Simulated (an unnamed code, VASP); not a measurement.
# B2C in VASP and in the unnamed code

The input INCAR:

```
SYSTEM = B2C
ALGO = Normal
EDIFF = 1E-7
ENCUT = 520
GGA = PE
ISIF = 2
ISMEAR = 0
ISPIN = 2
LASPH = .TRUE.
LCHARG = .TRUE.
LELF = .TRUE.
LORBIT = 11
LREAL = .FALSE.
LVHAR = .TRUE.
LWAVE = .FALSE.
MAGMOM = 0 0 0 0 1 1
NBANDS = 23
NELM = 150
PREC = Accurate
SIGMA = 0.1
```

The input KPOINTS:

```
k-points
0
G
  8 8 8
  0 0 0
```

Contents of POSCAR:

```
B2C
1.0
   -1.3707773865      1.3707773865      5.8796997012
    1.3707773865     -1.3707773865      5.8796997012
    1.3707773865      1.3707773865     -5.8796997012
B C
4 2
Direct
    0.4351829763      0.9351829763      0.5000000000
    0.0648170237      0.5648170237      0.5000000000
    0.3148170237      0.3148170237      0.0000000000
    0.6851829763      0.6851829763      0.0000000000
    0.0000000000      0.0000000000      0.0000000000
    0.7500000000      0.2500000000      0.5000000000
```

Input for the unnamed code:

```yaml
crystal:
  lattice:
    - [-1.3707773865, 1.3707773865, 5.8796997012]
    - [1.3707773865, -1.3707773865, 5.8796997012]
    - [1.3707773865, 1.3707773865, -5.8796997012]
  atoms:
    - { symbol: B, position: [0.4351829763, 0.9351829763, 0.5] }
    - { symbol: B, position: [0.0648170237, 0.5648170237, 0.5] }
    - { symbol: B, position: [0.3148170237, 0.3148170237, 0.0] }
    - { symbol: B, position: [0.6851829763, 0.6851829763, 0.0] }
    - { symbol: C, position: [0.0, 0.0, 0.0], spin: 1.0 }
    - { symbol: C, position: [0.75, 0.25, 0.5], spin: 1.0 }
basis:
  ecutwfc: 420
kpoints:
  mp_grid: { grid: [8, 8, 8] }
hamiltonian:
  xc: pbe
scf:
  occupations: { method: gaussian, width: 0.1 }
  lower_state_search: "off"
output:
  forces: true
  stress: true
  eigenvalues: true
  populations: true
magnetization:
  spin_polarized: true
```

Alike in both runs: task single point; functional PBE; k mesh 8 × 8 × 8; occupations gaussian, width 0.1 eV; collinear spin.

|  | VASP | unnamed code |
| --- | --- | --- |
| version | VASP 6.6.1 | unnamed code |
| potentials or method | VASP PAW PBE potentials, release 64 (B, C) | scalar-relativistic, plane waves, PAW |
| plane-wave cutoff (eV) | 520 | 420 |
| valence electrons in the cell | 20 | 20 |

```csv
,VASP,unnamed code,unnamed code less VASP
gap on the k mesh at the Fermi level (eV),none,none,-
pressure (GPa),-0.2,-0.4,-0.16
"traceless stress, the component that is largest in VASP (GPa)",0.76,0.86,+0.101
rms of the force components (eV/Å),0.005,0.002,-0.0024
net moment per atom (μB),0.00,0.00,0.000
```

Atom by atom the forces differ by 0.007 eV/Å (rms over components). A gap of «none» marks a metal or a gap that the smearing closes. The functional is the same, so the differences come from potentials, cutoffs and numerics. The unnamed code's warnings: seeded moment not kept.

The k mesh is coarse, so the values compare programs but aren't converged.

Time and hardware:

|  | VASP | unnamed code |
| --- | --- | --- |
| wall time | not given | 8.2 s |
| run on | 1 core | 1 thread |
| processor | AMD EPYC 7R43 (Zen 3) | Intel Xeon at 2.7 GHz |
| launch command | `mpirun -np 1 vasp_std > vasp.out` | `dft run input.yaml --threads 1 --pin off --max-ram 2560MiB --backend cpu --events-out ev --progress --plain --runs-dir out` |

Each run was timed once on a host shared with other jobs, which can slow it. A time includes anything else that the run computed. The unnamed code was a development build. These times show the scale of the cost.
